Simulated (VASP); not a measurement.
# TiCo2 in VASP: a series of runs

Runs on TiCo2. Level: PBEsol. Tasks: single point, relaxation of cell and atoms.

Everything below comes from runs of VASP 6.6.1. Logs are shortened: lines on timing, memory, paths and dates and some standing lists are left out, and cuts for length are marked.

## Step 1: The cell of the first run

The typed cell holds 6 atoms: a = 4.630 Å, b = 4.630 Å, c = 4.494 Å, α = 60.93°, β = 60.93°, γ = 60.61°.

## Step 2: Single point, PBEsol (uniaxial strain along c: -3.0 %, then relaxed in part)

INCAR reads:

```
  PREC = Accurate
  ENCUT = 520
  EDIFF = 1E-6
  ISMEAR = 0
  SIGMA = 0.1
  LREAL = F
  LASPH = T
  NELM = 100
  ALGO = Fast
  ISIF = 2
  LWAVE = F
  LCHARG = T
  GGA = PS
  LELF = T
  LVHAR = T
  NBANDS = 39
```

KPOINTS reads:

```
regular mesh
0
Gamma
  10 10 10
```

POSCAR reads:

```
TiCo2
1.0
   -0.0622060294      3.2416721482      3.3045706322
    3.2416721482     -0.0622060294      3.3045706322
    3.1780286449      3.1780286449      0.0013839699
Ti Co
2 4
Direct
    0.4988751927      0.4988751927      0.5011464252
    0.7511248073      0.7511248073      0.7488535748
    0.1250000000      0.1250000000      0.1250000000
    0.6250000000      0.1250000000      0.1250000000
    0.1250000000      0.1250000000      0.6250000000
    0.1250000000      0.6250000000      0.1250000000
```

Potentials or basis: VASP PAW PBE potentials, release 64 (Ti_sv, Co).

Launch:

```console
> cat potpaw_PBE.64/Ti_sv/POTCAR potpaw_PBE.64/Co/POTCAR > POTCAR
> mpirun -np 1 vasp_std > vasp.out
```

OUTCAR:

```text
PREC = Accurate
   ENCUT = 520
   EDIFF = 1E-6
   ISMEAR = 0
   LREAL = F
   LASPH = T
   NELM = 100
   ISIF = 2
   GGA = PS

 ion  position               nearest neighbor table
   1  0.499  0.499  0.501-   4 2.66   6 2.66   4 2.66   6 2.66   3 2.71   5 2.71   3 2.72   3 2.72
                             5 2.72   5 2.72   4 2.75   6 2.75   2 2.80   2 2.80   2 2.85   2 2.85
   2  0.751  0.751  0.749-   4 2.66   6 2.66   4 2.66   6 2.66   3 2.71   5 2.71   3 2.72   3 2.72
                             5 2.72   5 2.72   4 2.75   6 2.75   1 2.80   1 2.80   1 2.85   1 2.85
   3  0.125  0.125  0.125-   5 2.25   5 2.25   6 2.31   4 2.31   6 2.31   4 2.31   1 2.71   2 2.71
                             1 2.72   2 2.72   1 2.72   2 2.72
   4  0.625  0.125  0.125-   5 2.31   5 2.31   3 2.31   3 2.31   6 2.34   6 2.34   1 2.66   2 2.66
                             2 2.66   1 2.66   2 2.75   1 2.75
   5  0.125  0.125  0.625-   3 2.25   3 2.25   4 2.31   6 2.31   6 2.31   4 2.31   1 2.71   2 2.71
                             1 2.72   2 2.72   1 2.72   2 2.72
   6  0.125  0.625  0.125-   5 2.31   5 2.31   3 2.31   3 2.31   4 2.34   4 2.34   1 2.66   2 2.66
                             2 2.66   1 2.66   1 2.75   2 2.75

  LATTYP: Found a base centered monoclinic cell.
 ALAT       =     7.9890945319
 B/A-ratio  =     0.5848459182
 C/A-ratio  =     0.5625683119
 COS(beta)  =    -0.5620591641

  Lattice vectors:

 A1 = (  -3.2402346743,   0.0636435033,   3.3031866623)
 A2 = (   0.0636435033,  -3.2402346743,   3.3031866623)
 A3 = (   3.1780286449,   3.1780286449,   0.0013839699)

Analysis of symmetry for initial positions (statically):
=====================================================================
 Subroutine PRICEL returns:
 Original cell was already a primitive cell.

 Routine SETGRP: Setting up the symmetry group for a
 base centered monoclinic supercell.

 Subroutine GETGRP returns: Found  4 space group operations
 (whereof  2 operations were pure point group operations)
 out of a pool of  4 trial point group operations.

The static configuration has the point symmetry C_1h.
 The point group associated with its full space group is C_2h.

Analysis of symmetry for dynamics (positions and initial velocities):
=====================================================================
 Subroutine PRICEL returns:
 Original cell was already a primitive cell.

 Routine SETGRP: Setting up the symmetry group for a
 base centered monoclinic supercell.

 Subroutine GETGRP returns: Found  4 space group operations
 (whereof  2 operations were pure point group operations)
 out of a pool of  4 trial point group operations.

The dynamic configuration has the point symmetry C_1h.
 The point group associated with its full space group is C_2h.

 Subroutine INISYM returns: Found  4 space group operations
 (whereof  2 operations are pure point group operations),
[... 109 lines left out ...]
   NFREE  =      0    steps in history (QN), initial steepest desc. (CG)
   ISIF   =      2    stress and relaxation
   ISYM   =      2    0-nonsym 1-usesym 2-fastsym
   POTIM  = 0.5000    time-step for ionic-motion
   TEBEG  =    0.0;   TEEND  =   0.0 temperature during run
   PSTRESS=    0.0 pullay stress
   NELECT =      60.0000    total number of electrons
   NUPDOWN=      -1.0000    fix difference up-down
   EMIN   =  10.00;   EMAX   =-10.00  energy-range for DOS
   EFERMI =   0.00;   METHOD = LEGACY
   ISMEAR =     0;   SIGMA  =   0.10  broadening in eV -4-tet -1-fermi 0-gaus
   EFERMI_NEDOS =   21; number of points for ismear=-14 and -15
   IALGO  =     68    algorithm
   IMIX   =      4    mixing-type and parameters
     AMIX     =   0.40;   BMIX     =  1.00
     AMIX_MAG =   1.60;   BMIX_MAG =  1.00
  volume/ion in A,a.u.               =      11.56        78.03
  Fermi-wavevector in a.u.,A,eV,Ry     =   1.559720  2.947443 33.099250  2.432726
  Thomas-Fermi vector in A             =   2.663037
   LORBIT       =      0    0 simple, 1 ext, 2 COOP (PROOUT), +10 PAW based schemes
   GGA     = PS    functional components
   LHFCALC =     F    Hartree Fock is set to
   AEXX    =    0.0000 exact exchange contribution
   IVDW    =     0    specifies the selected vdW correction
   LEPSILON=     F    determine dielectric tensor
   LRPA    =     F    only Hartree local field effects (RPA)
 non-spin polarized calculation
 RMM-DIIS sequential band-by-band and
 Gauss-broadening in eV      SIGMA  =   0.10
  energy-cutoff  :      520.00
  volume of cell :       69.38
 maximum number of plane-waves:      1901
   NGX = 17   NGY = 17   NGZ = 17

 number of electron      60.0000003 magnetization

 Free energy of the ion-electron system (eV)
  ---------------------------------------------------
  ext. energy  EPLUGINS =         0.00000000
  ---------------------------------------------------
  free energy    TOTEN  =       -49.68164411 eV

  energy without entropy =      -49.64071175  energy(sigma->0) =      -49.66117793

 E-fermi :  10.8151     XC(G=0): -13.4021

 val. band max:       10.8123900313   @ k =  -0.1000   0.4000   0.3000
 cond. band min:      10.8152014311   @ k =  -0.4000   0.5000   0.1000
 fundamental gap:      0.0028113998
 Fermi energy:        10.8150567993

 k-point     1 :       0.0000    0.0000    0.0000
  band No.  band energies     occupation
      1     -46.0083      2.00000
      2     -45.8920      2.00000
      3     -22.4409      2.00000
      4     -22.4365      2.00000
      5     -22.4209      2.00000
      6     -22.2069      2.00000
[... 997 lines left out ...]
     38      13.1265      0.00000
     39      13.4452      0.00000

 [... further k-points ...]
[... 5 lines left out ...]
  --------------------------------------------------------------------------------------
  -------------------------------------------------------------------------------------
  Total        1.7551461      1.7551461      0.0980822      2.3914993     -0.0260352     -0.0260352
  in kB       40.5310627     40.5310627      2.2649829     55.2261763     -0.6012237     -0.6012239
  external PRESSURE =      27.7757028 kB  Pullay stress =       0.0000000 kB

 VOLUME and BASIS-vectors are now :
 -----------------------------------------------------------------------------
  energy-cutoff  :      520.00
  volume of cell :       69.38
      direct lattice vectors                 reciprocal lattice vectors
    -0.062206029  3.241672148  3.304570632    -0.151370251  0.151304347  0.151337292
     3.241672148 -0.062206029  3.304570632     0.151304347 -0.151370251  0.151337292
     3.178028645  3.178028645  0.001383970     0.157363204  0.157363204 -0.151405744

 POSITION                                       TOTAL-FORCE (eV/Angst)
 -----------------------------------------------------------------------------------
      3.17881      3.17881      3.29783        -0.000072     -0.000072     -0.001597
      4.76805      4.76805      4.96533         0.000072      0.000072      0.001597
      0.79469      0.79469      0.82632        -0.000000      0.000000     -0.000000
      0.76358      2.41552      2.47860         0.000000      0.000000      0.000000
      2.38370      2.38370      0.82701        -0.000000      0.000000     -0.000000
      2.41552      0.76358      2.47860         0.000000      0.000000      0.000000
 -----------------------------------------------------------------------------------
    total drift:                               -0.000000     -0.000000      0.000000

  FREE ENERGIE OF THE ION-ELECTRON SYSTEM (eV)
  ---------------------------------------------------
  free  energy   TOTEN  =       -49.6816441130 eV

  energy  without entropy=      -49.6407117508  energy(sigma->0) =      -49.66117793
```

Wall time 13 min (1 thread of Intel Xeon 6975P-C (Granite Rapids), shared host); peak memory 0.68 GiB.

Results:

```yaml
Free_energy: -49.6816 eV
Pressure: 2.8 GPa
Band_gap_on_the_k_mesh: zero (bands 30 and 31 overlap by 0.69 eV)
```

Stress tensor (GPa, compression positive):
```
 4.05  5.52 -0.06
 5.52  4.05 -0.06
-0.06 -0.06  0.23
```

Levels at points of the mesh, in eV from the Fermi level:
```tsv
k point	band 28	band 29	band 30	band 31	band 32	band 33
(0.00, 0.00, 0.00)	-0.64	-0.56	-0.54	-0.45	0.80	0.83
(0.50, 0.00, 0.00)	-0.41	-0.28	0.11	0.14	0.59	0.64
(0.50, 0.50, 0.00)	-0.63	-0.45	-0.39	-0.15	0.06	0.84
(0.00, 0.00, 0.50)	-0.44	-0.42	0.11	0.12	0.51	0.57
(0.50, 0.00, 0.50)	-0.62	-0.57	-0.56	-0.02	-0.02	0.94
(0.50, 0.50, 0.50)	-0.44	-0.42	0.11	0.12	0.51	0.57
```

Caveat: the cell differs from its parent crystal (uniaxial strain along c: -3.0 %, then relaxed in part); the PAW data sets were made with another functional, which shifts forces and pressure a little; the run has no spin polarisation.

## Step 3: Single point, PBEsol, collinear spin

This run uses another cell than the first one, of 11.72 Å³/atom.

INCAR reads:

```
SYSTEM = TiCo2
PREC = Accurate
ENCUT = 550
EDIFF = 1E-6
ISMEAR = 0
SIGMA = 0.1
LREAL = .False.
LASPH = .True.
NELM = 300
ALGO = All
ISIF = 2
LWAVE = .False.
LCHARG = .True.
ISPIN = 2
MAGMOM = -0.03 -0.03 0.15 0.15 0.15 0.15
LORBIT = 11
LMAXMIX = 4
GGA = PS
LVHAR = .True.
NBANDS = 43
GGA_COMPAT = .False.
ISEARCH = 1
KPAR = 4
```

KPOINTS reads:

```
Automatic mesh
0
Gamma
  10 10 10
  0 0 0
```

POSCAR reads:

```
TiCo2
1.0
    0.0000000000      3.2763183460      3.2763183460
    3.2763183460      0.0000000000      3.2763183460
    3.2763183460      3.2763183460      0.0000000000
Ti Co
2 4
Direct
    0.5000000000      0.5000000000      0.5000000000
    0.7500000000      0.7500000000      0.7500000000
    0.1250000000      0.1250000000      0.1250000000
    0.6250000000      0.1250000000      0.1250000000
    0.1250000000      0.1250000000      0.6250000000
    0.1250000000      0.6250000000      0.1250000000
```

Potentials or basis: VASP PAW PBE potentials, release 64 (Ti_sv, Co).

Launch:

```console
> cat potpaw_PBE.64/Ti_sv/POTCAR potpaw_PBE.64/Co/POTCAR > POTCAR
> mpirun -np 4 vasp_std > vasp.out
```

It took 2.8 min on 4 MPI ranks of Intel Xeon Platinum 8488C (Sapphire Rapids), shared host; peak memory 0.65 GiB.

Results (log left out):

```yaml
Free_energy: -49.7443 eV
Pressure: -0.7 GPa
Band_gap_on_the_k_mesh: zero (filled and empty bands overlap)
Net_moment: 0.00 μB per cell
Valence_electrons_inside_the_program's_atomic_spheres: Ti 10.26; Co 8.53
```

Levels at points of the mesh, in eV from the Fermi level:
Spin up:
```csv
k point,band 26,band 27,band 28,band 29,band 30,band 31,band 32,band 33,band 34,band 35
"(0.00, 0.00, 0.00)",-0.75,-0.65,-0.65,-0.57,-0.57,-0.57,0.85,0.85,0.85,1.04
"(0.50, 0.00, 0.00)",-0.69,-0.63,-0.38,-0.38,0.13,0.13,0.57,0.57,0.85,0.93
"(0.50, 0.50, 0.00)",-1.82,-0.58,-0.58,-0.54,-0.54,-0.03,-0.03,0.92,0.92,1.64
```
Spin down:
| k point | band 26 | band 27 | band 28 | band 29 | band 30 | band 31 | band 32 | band 33 | band 34 | band 35 |
| --- | --- | --- | --- | --- | --- | --- | --- | --- | --- | --- |
| (0.00, 0.00, 0.00) | -0.75 | -0.64 | -0.64 | -0.57 | -0.57 | -0.57 | 0.85 | 0.85 | 0.85 | 1.04 |
| (0.50, 0.00, 0.00) | -0.69 | -0.63 | -0.38 | -0.38 | 0.13 | 0.13 | 0.57 | 0.57 | 0.85 | 0.93 |
| (0.50, 0.50, 0.00) | -1.82 | -0.58 | -0.58 | -0.53 | -0.53 | -0.03 | -0.03 | 0.92 | 0.92 | 1.64 |

Caveat: the PAW data sets were made with another functional, which shifts forces and pressure a little.

(Part 1 of 2 ends here.)
